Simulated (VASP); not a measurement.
# In2BiP (P3m1) in VASP: a series of runs

The runs below take In2BiP through single point, with PBE.

All numbers are computed with VASP 6.6.1; they aren't measurements. Logs are shortened: lines on timing, memory, paths and dates and some standing lists are left out, and cuts for length are marked.

## 1. The cell of the first run

The structure is trigonal, space group P3m1 (No. 156). The conventional cell has a = 4.497 Å, b = 4.497 Å, c = 7.511 Å, α = 90.00°, β = 90.00°, γ = 120.00°. Within 3.5 Å of In (site symmetry 3m) lie 3 P at 2.69 Å and 1 Bi at 2.98 Å. Within 3.4 Å of In (site symmetry 3m) lie 1 P at 2.59 Å and 3 Bi at 2.88 Å. Bi (site symmetry 3m) has 4 In at 2.88 to 2.98 Å within 3.8 Å. Within 3.4 Å of P (site symmetry 3m) lie 4 In at 2.59 to 2.69 Å.

## 2. Single point, PBE

File INCAR:

```
SYSTEM = In2BiP
PREC = Accurate ; ENCUT = 520
EDIFF = 1E-6 ; ISMEAR = -1
SIGMA = 0.15 ; LREAL = .False.
LASPH = .True. ; NELM = 100
ALGO = Normal ; ISIF = 2
LWAVE = .False. ; LCHARG = .False.
GGA = PE ; NBANDS = 31
```

File KPOINTS:

```
Automatic mesh
0
Gamma
  12 12 6
  0 0 0
```

File POSCAR:

```
In2BiP
1.0
    4.4972992936      0.0000000000      0.0000000000
   -2.2486496468      3.8947754367      0.0000000000
    0.0000000000      0.0000000000      7.5108716831
In Bi P
2 1 1
Direct
    0.0000000000      0.0000000000      0.4706913772
    0.6666666667      0.3333333333      0.0334370591
    0.0000000000      0.0000000000      0.8674253221
    0.6666666667      0.3333333333      0.3784482415
```

Potentials or basis: VASP PAW PBE potentials, release 64 (In_d, Bi_d, P).

Run with:

```
> cat potpaw_PBE.64/In_d/POTCAR potpaw_PBE.64/Bi_d/POTCAR potpaw_PBE.64/P/POTCAR > POTCAR
> mpirun -np 1 vasp_std > vasp.out
```

OUTCAR:

```text
SYSTEM = In2BiP
   PREC = Accurate
   ENCUT = 520
   EDIFF = 1E-6
   ISMEAR = -1
   LREAL = .False.
   LASPH = .True.
   NELM = 100
   ISIF = 2
   GGA = PE

 ion  position               nearest neighbor table
   1  0.000  0.000  0.471-   4 2.69   4 2.69   4 2.69   3 2.98
   2  0.667  0.333  0.033-   4 2.59   3 2.88   3 2.88   3 2.88
   3  0.000  0.000  0.867-   2 2.88   2 2.88   2 2.88   1 2.98
   4  0.667  0.333  0.378-   2 2.59   1 2.69   1 2.69   1 2.69

  LATTYP: Found a hexagonal cell.
 ALAT       =     4.4972992936
 C/A-ratio  =     1.6700849094

  Lattice vectors:

 A1 = (   4.4972992936,   0.0000000000,   0.0000000000)
 A2 = (  -2.2486496468,   3.8947754367,   0.0000000000)
 A3 = (   0.0000000000,   0.0000000000,   7.5108716831)

Analysis of symmetry for initial positions (statically):
=====================================================================
 Subroutine PRICEL returns:
 Original cell was already a primitive cell.

 Routine SETGRP: Setting up the symmetry group for a
 hexagonal supercell.

 Subroutine GETGRP returns: Found  6 space group operations
 (whereof  6 operations were pure point group operations)
 out of a pool of 24 trial point group operations.

The static configuration has the point symmetry C_3v.

Analysis of symmetry for dynamics (positions and initial velocities):
=====================================================================
 Subroutine PRICEL returns:
 Original cell was already a primitive cell.

 Routine SETGRP: Setting up the symmetry group for a
 hexagonal supercell.

 Subroutine GETGRP returns: Found  6 space group operations
 (whereof  6 operations were pure point group operations)
 out of a pool of 24 trial point group operations.

The dynamic configuration has the point symmetry C_3v.

 Subroutine INISYM returns: Found  6 space group operations
 (whereof  6 operations are pure point group operations),
 and found     1 'primitive' translations

----------------------------------------------------------------------------------------

                                     Primitive cell

  volume of cell :     131.5602

  direct lattice vectors                    reciprocal lattice vectors
     4.497299294  0.000000000  0.000000000     0.222355671  0.128377106  0.000000000
    -2.248649647  3.894775437  0.000000000     0.000000000  0.256754212  0.000000000
     0.000000000  0.000000000  7.510871683     0.000000000  0.000000000  0.133140339

  length of vectors
     4.497299294  4.497299294  7.510871683     0.256754212  0.256754212  0.133140339

  position of ions in fractional coordinates (direct lattice)
     0.000000000  0.000000000  0.470691377
     0.666666667  0.333333333  0.033437059
     0.000000000  0.000000000  0.867425322
     0.666666667  0.333333333  0.378448242

  ion indices of the primitive-cell ions
   primitive index   ion index
                 1           1
                 2           2
                 3           3
                 4           4

----------------------------------------------------------------------------------------

 KPOINTS: Automatic mesh

Automatic generation of k-mesh.
 Grid dimensions read from file:
 generate k-points for:   12   12    6

 Generating k-lattice:

  Cartesian coordinates                     Fractional coordinates (reciprocal lattice)
     0.018529639  0.010698092  0.000000000     0.083333333  0.000000000  0.000000000
     0.000000000  0.021396184  0.000000000     0.000000000  0.083333333  0.000000000
     0.000000000  0.000000000  0.022190056     0.000000000  0.000000000  0.166666667

  Length of vectors
     0.021396184  0.021396184  0.022190056

  Shift w.r.t. Gamma in fractional coordinates (k-lattice)
     0.000000000  0.000000000  0.000000000

 Subroutine IBZKPT returns following result:
 ===========================================

 Found    100 irreducible k-points:

 Following reciprocal coordinates:
            Coordinates               Weight
  0.000000  0.000000  0.000000      1.000000
  0.083333  0.000000  0.000000      6.000000
  0.166667  0.000000  0.000000      6.000000
  0.250000 -0.000000  0.000000      6.000000
  0.333333  0.000000  0.000000      6.000000
  0.416667  0.000000  0.000000      6.000000
[... 16 lines left out ...]
  0.166667  0.000000  0.166667      6.000000
  0.000000  0.166667  0.166667      6.000000
 [... further k-points ...]
   k-points           NKPTS =    100   k-points in BZ     NKDIM =    100   number of bands    NBANDS=     31
   number of dos      NEDOS =    301   number of ions     NIONS =      4
   total plane-waves  NPLWV =  72576
   dimension x,y,z NGX =    36 NGY =   36 NGZ =   56
   dimension x,y,z NGXF=    72 NGYF=   72 NGZF=  112
   ions per type =               2   1   1
   NGX,Y,Z   is equivalent  to a cutoff of  13.31, 13.31, 12.40 a.u.
   NGXF,Y,Z  is equivalent  to a cutoff of  26.62, 26.62, 24.79 a.u.
 SYSTEM =  In2BiP
   PREC   = accura    normal or accurate (medium, high low for compatibility)
   ISTART =      0    job   : 0-new  1-cont  2-samecut
   ICHARG =      2    charge: 1-file 2-atom 10-const
   ISPIN  =      1    spin polarized calculation?
   LNONCOLLINEAR =      F non collinear calculations
   LSORBIT =      F    spin-orbit coupling
   LASPH  =      T    aspherical Exc in radial PAW
   ENCUT  =  520.0 eV  38.22 Ry    6.18 a.u.   8.36  8.36 13.97*2*pi/ulx,y,z
   NELM   =    100;   NELMIN=  2; NELMDL= -5     # of ELM steps
   EDIFF  = 0.1E-05   stopping-criterion for ELM
   LREAL  =      F    real-space projection
   EDIFFG = 0.1E-04   stopping-criterion for IOM
   NSW    =      0    number of steps for IOM
   IBRION =     -1    ionic relax: 0-MD 1-quasi-New 2-CG
   NFREE  =      0    steps in history (QN), initial steepest desc. (CG)
   ISIF   =      2    stress and relaxation
   ISYM   =      2    0-nonsym 1-usesym 2-fastsym
   POTIM  = 0.5000    time-step for ionic-motion
   TEBEG  =    0.0;   TEEND  =   0.0 temperature during run
   PSTRESS=    0.0 pullay stress
   NELECT =      46.0000    total number of electrons
   NUPDOWN=      -1.0000    fix difference up-down
   EMIN   =  10.00;   EMAX   =-10.00  energy-range for DOS
   EFERMI =   0.00;   METHOD = LEGACY
   ISMEAR =    -1;   SIGMA  =   0.15  broadening in eV -4-tet -1-fermi 0-gaus
   EFERMI_NEDOS =   21; number of points for ismear=-14 and -15
   IALGO  =     38    algorithm
   IMIX   =      4    mixing-type and parameters
     AMIX     =   0.40;   BMIX     =  1.00
     AMIX_MAG =   1.60;   BMIX_MAG =  1.00
  volume/ion in A,a.u.               =      32.89       221.95
  Fermi-wavevector in a.u.,A,eV,Ry     =   1.153327  2.179473 18.097979  1.330164
  Thomas-Fermi vector in A             =   2.289972
   LORBIT       =      0    0 simple, 1 ext, 2 COOP (PROOUT), +10 PAW based schemes
   GGA     = PE    functional components
   LHFCALC =     F    Hartree Fock is set to
   AEXX    =    0.0000 exact exchange contribution
   IVDW    =     0    specifies the selected vdW correction
   LEPSILON=     F    determine dielectric tensor
   LRPA    =     F    only Hartree local field effects (RPA)
 non-spin polarized calculation
  energy-cutoff  :      520.00
  volume of cell :      131.56
 maximum number of plane-waves:      3604
 NGX is ok and might be reduce to    36
   NGX = 17   NGY = 17   NGZ = 27

 number of electron      46.0000000 magnetization

 Free energy of the ion-electron system (eV)
  ---------------------------------------------------
  ext. energy  EPLUGINS =         0.00000000
  ---------------------------------------------------
  free energy    TOTEN  =       -14.46743444 eV

  energy without entropy =      -14.41130424  energy(sigma->0) =      -14.43936934

 E-fermi :   4.8948     XC(G=0):  -8.6915

 val. band max:        4.8527452337   @ k =   0.0833   0.0000   0.3333
 cond. band min:       4.9123044079   @ k =   0.0833   0.0000   0.3333
 fundamental gap:      0.0595591742
 Fermi energy:         4.8948260834

 k-point     1 :       0.0000    0.0000    0.0000
  band No.  band energies     occupation
      1     -17.5361      2.00000
      2     -17.5361      2.00000
      3     -17.5337      2.00000
      4     -17.5004      2.00000
      5     -17.5004      2.00000
      6     -10.1764      2.00000
[... 23 lines left out ...]
     30       9.2232      0.00000
     31      10.4304      0.00000

 k-point     2 :       0.0833    0.0000    0.0000
  band No.  band energies     occupation
      1     -17.5361      2.00000
      2     -17.5358      2.00000
      3     -17.5333      2.00000
      4     -17.5004      2.00000
      5     -17.4999      2.00000
      6     -10.1758      2.00000
[... 23 lines left out ...]
     30       9.3993      0.00000
     31      10.7088      0.00000

 k-point     3 :       0.1667    0.0000    0.0000
  band No.  band energies     occupation
      1     -17.5364      2.00000
      2     -17.5351      2.00000
      3     -17.5323      2.00000
      4     -17.5006      2.00000
      5     -17.4984      2.00000
      6     -10.1751      2.00000
[... 23 lines left out ...]
     30       9.8272      0.00000
     31      10.3739      0.00000

 k-point     4 :       0.2500   -0.0000    0.0000
  band No.  band energies     occupation
      1     -17.5368      2.00000
      2     -17.5341      2.00000
      3     -17.5308      2.00000
      4     -17.5007      2.00000
      5     -17.4963      2.00000
      6     -10.1763      2.00000
[... 23 lines left out ...]
     30      10.3765      0.00000
     31      10.4441      0.00000

 k-point     5 :       0.3333    0.0000    0.0000
  band No.  band energies     occupation
      1     -17.5372      2.00000
      2     -17.5333      2.00000
      3     -17.5295      2.00000
      4     -17.5008      2.00000
      5     -17.4942      2.00000
      6     -10.1804      2.00000
[... 23 lines left out ...]
     30      10.2768      0.00000
     31      11.0662      0.00000
[... 542 lines left out ...]
     30       9.3362      0.00000
     31      10.8037      0.00000

 k-point    22 :       0.0000    0.0833    0.1667
  band No.  band energies     occupation
      1     -17.5361      2.00000
      2     -17.5358      2.00000
      3     -17.5333      2.00000
      4     -17.5004      2.00000
      5     -17.4998      2.00000
      6     -10.1755      2.00000
[... 23 lines left out ...]
     30       9.2590      0.00000
     31      10.8087      0.00000

 k-point    23 :       0.1667    0.0000    0.1667
  band No.  band energies     occupation
      1     -17.5364      2.00000
      2     -17.5350      2.00000
      3     -17.5322      2.00000
      4     -17.5006      2.00000
      5     -17.4984      2.00000
      6     -10.1749      2.00000
[... 23 lines left out ...]
     30       9.8101      0.00000
     31      10.5465      0.00000

 k-point    24 :       0.0000    0.1667    0.1667
  band No.  band energies     occupation
      1     -17.5364      2.00000
      2     -17.5350      2.00000
      3     -17.5322      2.00000
      4     -17.5006      2.00000
      5     -17.4984      2.00000
      6     -10.1749      2.00000
[... 23 lines left out ...]
     30       9.6672      0.00000
     31      10.4732      0.00000

 [... further k-points ...]
[... 5 lines left out ...]
  --------------------------------------------------------------------------------------
  -------------------------------------------------------------------------------------
  Total       -0.0256858     -0.0256858     -0.0327023     -0.0000000      0.0000000      0.0000000
  in kB       -0.3128088     -0.3128088     -0.3982579     -0.0000000      0.0000000      0.0000000
  external PRESSURE =      -0.3412918 kB  Pullay stress =       0.0000000 kB

 VOLUME and BASIS-vectors are now :
 -----------------------------------------------------------------------------
  energy-cutoff  :      520.00
  volume of cell :      131.56
      direct lattice vectors                 reciprocal lattice vectors
     4.497299294  0.000000000  0.000000000     0.222355671  0.128377106  0.000000000
    -2.248649647  3.894775437  0.000000000     0.000000000  0.256754212  0.000000000
     0.000000000  0.000000000  7.510871683     0.000000000  0.000000000  0.133140339

 POSITION                                       TOTAL-FORCE (eV/Angst)
 -----------------------------------------------------------------------------------
      0.00000      0.00000      3.53530        -0.000000     -0.000000     -0.001606
      2.24865      1.29826      0.25114         0.000000      0.000000      0.004839
      0.00000      0.00000      6.51512        -0.000000      0.000000     -0.001393
      2.24865      1.29826      2.84248         0.000000      0.000000     -0.001840
 -----------------------------------------------------------------------------------
    total drift:                               -0.000000     -0.000000     -0.000158

  FREE ENERGIE OF THE ION-ELECTRON SYSTEM (eV)
  ---------------------------------------------------
  free  energy   TOTEN  =       -14.4674344365 eV

  energy  without entropy=      -14.4113042413  energy(sigma->0) =      -14.43936934
```

Wall time 4.4 min (1 thread of Intel Xeon Platinum 8375C at 2.90GHz (Ice Lake), shared host); peak memory 0.52 GiB.

What came out:

```yaml
Free_energy: -14.4674 eV
Pressure: 0.0 GPa
Largest_force: 0.005 eV/Å
Band_gap_on_the_k_mesh: zero (bands 23 and 24 overlap by 0.20 eV)
```

Forces on the atoms (eV/Å):
```
In   0.000  0.000 -0.002
In   0.000  0.000  0.005
Bi   0.000  0.000 -0.001
P    0.000  0.000 -0.002
```

Levels at points of the mesh, in eV from the Fermi level:
| k point | band 19 | band 20 | band 21 | band 22 | band 23 | band 24 | band 25 | band 26 | band 27 | band 28 |
| --- | --- | --- | --- | --- | --- | --- | --- | --- | --- | --- |
| (0.00, 0.00, 0.00) | -1.80 | -1.80 | -1.54 | -0.81 | 0.22 | 0.22 | 0.22 | 2.85 | 2.85 | 3.32 |
| (0.50, 0.00, 0.00) | -5.27 | -3.52 | -2.76 | -2.20 | -0.95 | 0.69 | 1.33 | 2.91 | 3.76 | 4.15 |
| (0.00, 0.00, 0.50) | -3.97 | -1.72 | -1.72 | -0.36 | 0.03 | 0.03 | 1.30 | 3.22 | 3.22 | 3.38 |
| (0.50, 0.00, 0.50) | -5.65 | -2.62 | -2.47 | -1.83 | -1.25 | 0.35 | 0.78 | 1.95 | 2.83 | 5.24 |

Caveat: spin-orbit coupling is left out, which moves the levels of the heavy elements.

## 3. Single point, PBE

File INCAR:

```
PREC = Accurate
ENCUT = 520
EDIFF = 1E-6
ISMEAR = -1
SIGMA = 0.15
LREAL = False
LASPH = True
NELM = 100
ALGO = Normal
ISIF = 2
LWAVE = False
LCHARG = False
GGA = PE
NBANDS = 31
```

File KPOINTS:

```
regular mesh
0
Gamma
  12 12 6
```

POSCAR is that of step 2.

Potentials or basis: VASP PAW PBE potentials, release 64 (In_d, Bi_d, P).

Run with:

```
> cat potpaw_PBE.64/In_d/POTCAR potpaw_PBE.64/Bi_d/POTCAR potpaw_PBE.64/P/POTCAR > POTCAR
> mpirun -np 1 vasp_std > vasp.out
```

It took 4.3 min on 1 thread of Intel Xeon Platinum 8488C (Sapphire Rapids), shared host; peak memory 0.52 GiB.

Results (log left out):

| Property | Result |
| --- | --- |
| Free energy | -14.4674 eV |
| Pressure | 0.0 GPa |
| Largest force | 0.005 eV/Å |
| Band gap on the k mesh | zero (bands 23 and 24 overlap by 0.20 eV) |

Forces on the atoms (eV/Å):
```
In   0.000  0.000 -0.002
In   0.000  0.000  0.005
Bi   0.000  0.000 -0.001
P    0.000  0.000 -0.002
```

Levels at points of the mesh, in eV from the Fermi level:
```csv
k point,band 19,band 20,band 21,band 22,band 23,band 24,band 25,band 26,band 27,band 28
"(0.00, 0.00, 0.00)",-1.80,-1.80,-1.54,-0.81,0.22,0.22,0.22,2.85,2.85,3.32
"(0.50, 0.00, 0.00)",-5.27,-3.52,-2.76,-2.20,-0.95,0.69,1.33,2.91,3.76,4.15
"(0.00, 0.00, 0.50)",-3.97,-1.72,-1.72,-0.36,0.03,0.03,1.30,3.22,3.22,3.38
"(0.50, 0.00, 0.50)",-5.65,-2.62,-2.47,-1.83,-1.25,0.35,0.78,1.95,2.83,5.24
```

Caveat: spin-orbit coupling is left out, which moves the levels of the heavy elements.
